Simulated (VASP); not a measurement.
# LaTi7O15 (a cell with a defect) in VASP: notebook, part 3 of 3

VASP 6.6.1.

## (4) Single point, PBE0

Input file POSCAR:

```
LaTi7O15
1.0
    4.6435389800      4.6435389800      0.0000000000
   -4.6435389800      4.6435389800      0.0000000000
    0.0000000000      0.0000000000      5.9273749100
Ti La O
7 1 15
Direct
    0.0090893700      0.4854329400     -0.0299025600
    0.4902598700     -0.0989649300     -0.0033361100
   -0.0176616300     -0.0178030900      0.2184657400
    0.0326333800      0.4807252500      0.4642678000
    0.4669030900     -0.0285209000      0.4991903000
   -0.0174475600     -0.0168249500      0.7210765600
    0.5030355400      0.5060322400      0.6895653700
    0.5490033400      0.3516247500      0.1880603500
    0.2065415300      0.4502097900      0.2409028800
    0.6815267700     -0.0092163000      0.2684822200
   -0.0254377900      0.1877042700      0.0210419500
    0.0160201500      0.7799453100      0.0237796900
    0.4743029600      0.6383258400     -0.0178162700
    0.2975425400      0.0099116900      0.2597272100
    0.8268658100      0.5140713800      0.2693578400
    0.2086266700      0.4689924500      0.7526988500
    0.6966110900     -0.0524513200      0.7969545800
   -0.0155806900      0.1871543600      0.5212114200
    0.4888475500      0.6802999400      0.4699645500
    0.0193528200      0.7829936600      0.5214268200
    0.5103667700      0.2535037200      0.5652028300
    0.3003080900     -0.0176849000      0.7837291800
    0.7849287700      0.4836917800      0.7883439000
```

Input file INCAR.step1:

```
PREC = Accurate ; ENCUT = 520
EDIFF = 1E-5 ; ISMEAR = -1
SIGMA = 0.01 ; LREAL = False
LASPH = True ; NELM = 200
ALGO = Normal ; ISIF = 2
LWAVE = True ; LCHARG = False
GGA = PE ; NELECT = 184.0
NBANDS = 110 ; GGA_COMPAT = False
LMAXMIX = 6
```

Input file INCAR.step2:

```
PREC = Accurate ; ENCUT = 520
EDIFF = 1E-6 ; ISMEAR = -1
SIGMA = 0.01 ; LREAL = False
LASPH = True ; NELM = 200
ALGO = Normal ; ISIF = 2
LWAVE = False ; LCHARG = False
GGA = PE ; LHFCALC = True
AEXX = 0.25 ; PRECFOCK = Fast
ISTART = 1 ; NELECT = 184.0
NBANDS = 110 ; GGA_COMPAT = False
LMAXMIX = 6
```

Input file KPOINTS:

```
Automatic mesh
0
Gamma
  1 1 1
```

Potentials or basis: VASP PAW PBE potentials, release 64 (Ti_sv, La, O).

Run with:

```sh
> cat potpaw_PBE.64/Ti_sv/POTCAR potpaw_PBE.64/La/POTCAR potpaw_PBE.64/O/POTCAR > POTCAR
> cp INCAR.step1 INCAR
> mpirun -np 1 vasp_gam > vasp.out
> cp INCAR.step2 INCAR
> mpirun -np 1 vasp_gam > vasp.out
```

OUTCAR:

```text
PREC = Accurate
   ENCUT = 520
   EDIFF = 1E-6
   ISMEAR = -1
   LREAL = False
   LASPH = True
   NELM = 200
   ISIF = 2
   GGA = PE
   LHFCALC = True
   AEXX = 0.25
   PRECFOCK = Fast
   ISTART = 1
   NELECT = 184.0

 ion  position               nearest neighbor table
   1  0.009  0.485  0.970-  23 1.82  16 1.84  12 1.96  11 1.99   9 2.08  15 2.15
   2  0.490  0.901  0.997-  13 1.73  17 1.83  22 1.85  10 2.13  14 2.13   8 3.19
   3  0.982  0.982  0.218-  12 1.77  11 1.79  10 2.00  14 2.09  20 2.23  18 2.24
   4  0.033  0.481  0.464-   9 1.76  15 1.79  18 1.98  20 2.02  16 2.07
   5  0.467  0.971  0.499-  14 1.82  21 1.91  19 1.93  10 1.97  22 2.01  17 2.33   8 3.15
[... 351 lines left out ...]
  Total      -14.0694318     -5.0495522      0.5123434     -5.5990901     -0.5782190      3.7890473
  in kB      -88.1853730    -31.6499379      3.2113020    -35.0943704     -3.6242017     23.7492566
  external PRESSURE =     -38.8746696 kB  Pullay stress =       0.0000000 kB

 VOLUME and BASIS-vectors are now :
 -----------------------------------------------------------------------------
  energy-cutoff  :      520.00
  volume of cell :      255.62
      direct lattice vectors                 reciprocal lattice vectors
     4.643538980  4.643538980  0.000000000     0.107676495  0.107676495  0.000000000
    -4.643538980  4.643538980  0.000000000    -0.107676495  0.107676495  0.000000000
     0.000000000  0.000000000  5.927374910     0.000000000  0.000000000  0.168708748

 POSITION                                       TOTAL-FORCE (eV/Angst)
 -----------------------------------------------------------------------------------
     -2.21192      2.29633      5.75013        -0.065696     -0.016478      0.157418
     -1.90745      6.46053      5.90760         0.193769     -0.189131     -0.083815
      0.00066      9.12240      1.29493         0.091020      0.056522     -0.006437
     -2.08073      2.38380      2.75189        -0.017847      0.001275     -0.172789
     -2.34302      6.67918      2.95889        -0.020032      0.115811      0.071002
     -0.00289      9.12793      4.27409         0.061705      0.040186      0.026262
[... 15 lines left out ...]
     -3.16693      5.95591      4.64546         0.241546      0.040781     -0.070625
      1.39881      5.89089      4.67281         0.074805      0.062132      0.056699
 -----------------------------------------------------------------------------------
    total drift:                               -0.002333     -0.003085     -0.000130

  FREE ENERGIE OF THE ION-ELECTRON SYSTEM (eV)
  ---------------------------------------------------
  free  energy   TOTEN  =      -273.8285817445 eV

  energy  without entropy=     -273.8285817445  energy(sigma->0) =     -273.82858174
```

OSZICAR.step1:

```text
N       E                     dE             d eps       ncg     rms          rms(c)
DAV:   1     0.370849879397E+04    0.37085E+04   -0.96675E+04   274   0.247E+03
DAV:   2     0.790400120845E+03   -0.29181E+04   -0.27943E+04   236   0.773E+02
DAV:   3    -0.876184712020E+02   -0.87802E+03   -0.82792E+03   298   0.320E+02
DAV:   4    -0.255252097128E+03   -0.16763E+03   -0.16224E+03   320   0.132E+02
DAV:   5    -0.268261242907E+03   -0.13009E+02   -0.12981E+02   392   0.374E+01    0.649E+01
DAV:   6    -0.209270530839E+03    0.58991E+02   -0.44475E+02   360   0.102E+02    0.248E+01
DAV:   7    -0.209158066821E+03    0.11246E+00   -0.91020E+01   368   0.401E+01    0.170E+01
DAV:   8    -0.208862667133E+03    0.29540E+00   -0.11214E+01   368   0.182E+01    0.571E+00
DAV:   9    -0.208841567636E+03    0.21099E-01   -0.30394E+00   408   0.975E+00    0.264E+00
DAV:  10    -0.208824087713E+03    0.17480E-01   -0.37597E-01   360   0.447E+00    0.156E+00
DAV:  11    -0.208841067532E+03   -0.16980E-01   -0.26758E-01   408   0.284E+00    0.564E-01
DAV:  12    -0.208836495752E+03    0.45718E-02   -0.34390E-02   360   0.111E+00    0.293E-01
DAV:  13    -0.208835958053E+03    0.53770E-03   -0.17368E-02   400   0.623E-01    0.139E-01
DAV:  14    -0.208835935088E+03    0.22964E-04   -0.19917E-03   352   0.260E-01    0.104E-01
DAV:  15    -0.208836012769E+03   -0.77681E-04   -0.15281E-03   360   0.184E-01    0.453E-02
DAV:  16    -0.208836015203E+03   -0.24339E-05   -0.26776E-04   312   0.875E-02    0.329E-02
DAV:  17    -0.208836012319E+03    0.28841E-05   -0.10295E-04   296   0.502E-02    0.993E-03
DAV:  18    -0.208836014399E+03   -0.20801E-05   -0.10901E-05   160   0.296E-02
   1 F= -.20883601E+03 E0= -.20883601E+03  d E =-.139274E-14
```

Wall time 5.7 min (1 thread of Intel Xeon 8481C, shared host); peak memory 0.37 GiB.

What came out:

- Free energy: -273.8286 eV
- Largest force: 0.423 eV/Å

Forces on the atoms (eV/Å):
```
Ti  -0.066 -0.016  0.157
Ti   0.194 -0.189 -0.084
Ti   0.091  0.057 -0.006
Ti  -0.018  0.001 -0.173
Ti  -0.020  0.116  0.071
Ti   0.062  0.040  0.026
Ti  -0.084  0.088 -0.097
La  -0.132  0.109  0.059
O   -0.305 -0.236  0.123
O   -0.142 -0.168 -0.147
O    0.159 -0.182  0.000
O   -0.232  0.127 -0.006
O   -0.123  0.240 -0.199
O    0.259  0.087  0.010
O    0.398  0.143  0.002
O   -0.134 -0.076 -0.055
O   -0.138 -0.158 -0.011
O    0.210 -0.190  0.004
O    0.014 -0.030  0.393
O   -0.234  0.119  0.004
O   -0.076  0.016 -0.057
O    0.242  0.041 -0.071
O    0.075  0.062  0.057
```

Caveat: the k points lie up to 1.06 Å⁻¹ apart, too coarse for converged energies, forces and pressures; the cell carries a net charge on a neutralising background, which shifts energy and pressure; the cell is charged against a uniform background, so pressure and absolute levels hang on convention; the PAW data sets were made with another functional, which shifts forces and pressure a little; spin-orbit coupling is left out, which moves the levels of the heavy elements.

## (5) Single point, PBE

Input file INCAR:

```
PREC = Accurate ; ENCUT = 520
EDIFF = 1E-6 ; ISMEAR = -1
SIGMA = 0.01 ; LREAL = F
LASPH = T ; NELM = 200
ALGO = Normal ; ISIF = 2
LWAVE = F ; LCHARG = F
GGA = PE ; NELECT = 184.0
NBANDS = 110 ; GGA_COMPAT = F
LMAXMIX = 6
```

Input file KPOINTS:

```
regular mesh
0
Gamma
  1 1 1
```

Input file POSCAR:

```
LaTi7O15
1.0
    4.6435389800      4.6435389800      0.0000000000
   -4.6435389800      4.6435389800      0.0000000000
    0.0000000000      0.0000000000      5.9273749100
Ti La O
7 1 15
Direct
    0.0090411645      0.4851872698     -0.0298084738
    0.4899436636      0.0695933643     -0.0035368102
   -0.0177234433     -0.0113296131      0.2185469992
    0.0332320889      0.4900987178      0.4641825499
    0.4669676532     -0.0010335867      0.4990730374
   -0.0176160899     -0.0125303137      0.7211846838
    0.5029408626      0.4645365333      0.6896452582
    0.5499031043      0.6189706843      0.1879837225
    0.2069191201      0.5208221597      0.2405982449
    0.6815454793     -0.0199742051      0.2683808641
    0.0164843022      0.1905788890      0.0233950108
   -0.0261114423      0.7829010407      0.0215415765
    0.4738335372      0.3323780648     -0.0177073328
    0.2975794983     -0.0393540360      0.2596873023
    0.8272047498      0.4558468248      0.2697023597
    0.2086681094      0.5019194433      0.7526950915
    0.6964522133      0.0233257437      0.7968357109
    0.0194852461      0.1876724851      0.5215114696
    0.5108910489      0.7170010878      0.5650744302
   -0.0159681011      0.7834221949      0.5213771774
    0.4888497781      0.2901776007      0.4701782901
    0.3002837935     -0.0120669817      0.7835181797
    0.7847532918      0.4868602395      0.7888647287
```

Run with:

```sh
> cat potpaw_PBE.64/Ti_sv/POTCAR potpaw_PBE.64/La/POTCAR potpaw_PBE.64/O/POTCAR > POTCAR
> mpirun -np 1 vasp_gam > vasp.out
```

Wall time 2.7 min (1 thread of Intel Xeon 8481C, shared host); peak memory 0.32 GiB.

Results (log left out):

```yaml
Free_energy: -208.8360 eV
Largest_force: 0.135 eV/Å
```

Forces on the atoms (eV/Å):
```
Ti   0.010  0.008  0.061
Ti   0.059 -0.061  0.088
Ti   0.001  0.009  0.135
Ti  -0.005 -0.032  0.128
Ti   0.025  0.037  0.053
Ti   0.015  0.004  0.120
Ti  -0.034  0.036  0.094
La   0.010 -0.023  0.002
O    0.062  0.094 -0.074
O    0.015 -0.006 -0.006
O   -0.033  0.042 -0.064
O    0.040 -0.050 -0.069
O   -0.077  0.086  0.039
O   -0.026 -0.057 -0.056
O   -0.071 -0.059 -0.061
O    0.022  0.038 -0.034
O    0.018  0.014 -0.031
O   -0.035  0.053 -0.063
O   -0.006  0.019 -0.030
O    0.036 -0.043 -0.065
O    0.026 -0.031 -0.110
O   -0.025 -0.055 -0.017
O   -0.027 -0.023 -0.039
```

Levels at points of the mesh, in eV from the Fermi level:
```tsv
k point	band 88	band 89	band 90	band 91	band 92	band 93	band 94	band 95	band 96	band 97
(0.00, 0.00, 0.00)	-1.05	-1.01	-0.86	-0.70	-0.26	2.40	2.48	2.91	2.98	3.05
```

Caveat: the k points lie up to 1.06 Å⁻¹ apart, too coarse for converged energies, forces and pressures; the cell carries a net charge on a neutralising background, which shifts energy and pressure; the cell is charged against a uniform background, so pressure and absolute levels hang on convention; spin-orbit coupling is left out, which moves the levels of the heavy elements.
